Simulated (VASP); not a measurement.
Fe3N2:

```
CELL_PARAMETERS angstrom
4.06271 0.00000 0.00000
0.00000 4.06271 0.00000
0.00000 0.00000 4.06271
ATOMIC_POSITIONS crystal
Fe 0.00000 0.50000 0.50000
Fe 0.50000 0.00000 0.50000
Fe 0.50000 0.50000 0.00000
N 0.50000 0.50000 0.50000
N 0.00000 0.00000 0.00000
```

The cell was generated, and may not be a known phase.

- Program: VASP 6.6.1
- Task: relaxation of cell and atoms
- Functional: PBE
- Potentials or basis: VASP PAW PBE potentials, release 64 (Fe, N)
- Cutoff: 600 eV
- k mesh: 3 × 3 × 3
- Occupations: gaussian, width 0.15 eV
- Spin: collinear spin, ferromagnetic start
- Starting moments: [4.0, 4.0, 4.0, 0.0, 0.0] μB

At the start: pressure -26.7 GPa; volume 13.41 Å³/atom.

Q: How do energy, volume and symmetry change on relaxing?

A: Over 3 steps the energy falls by 321.0 meV/atom and the volume is 10.38 Å³/atom (-22.6 %); space group Pm-3m (No. 221, to 0.1 Å) before and after; moment 7.45 μB per cell.

The path:
| step | energy change (eV) | largest force (eV/Å) | pressure (GPa) | volume (Å³) |
| --- | --- | --- | --- | --- |
| 1 | 0.0000 | 0.0000 | -26.68 | 67.06 |
| 2 | -1.3649 | 0.0000 | 19.30 | 47.64 |
| 3 | -1.6052 | 0.0000 | 0.28 | 51.92 |

Final structure:
```
CELL_PARAMETERS angstrom
3.73065 0.00000 0.00000
0.00000 3.73065 0.00000
0.00000 0.00000 3.73065
ATOMIC_POSITIONS crystal
Fe 0.00000 0.50000 0.50000
Fe 0.50000 0.00000 0.50000
Fe 0.50000 0.50000 0.00000
N 0.50000 0.50000 0.50000
N 0.00000 0.00000 0.00000
```

Caveat: the k points lie up to 0.56 Å⁻¹ apart in the final cell; the volume moved by over 15 % at a fixed basis, so the end points are rough; the run started ferromagnetic, and an antiferromagnetic order may lie lower in energy.

The PBE cell relaxation behind this (5 atoms in its input) took 1.8 min of wall time on one MPI rank of Intel Xeon (Emerald Rapids). Command: `mpirun -np 1 vasp_std > vasp.out`. The host was shared with other jobs, which can slow a run.
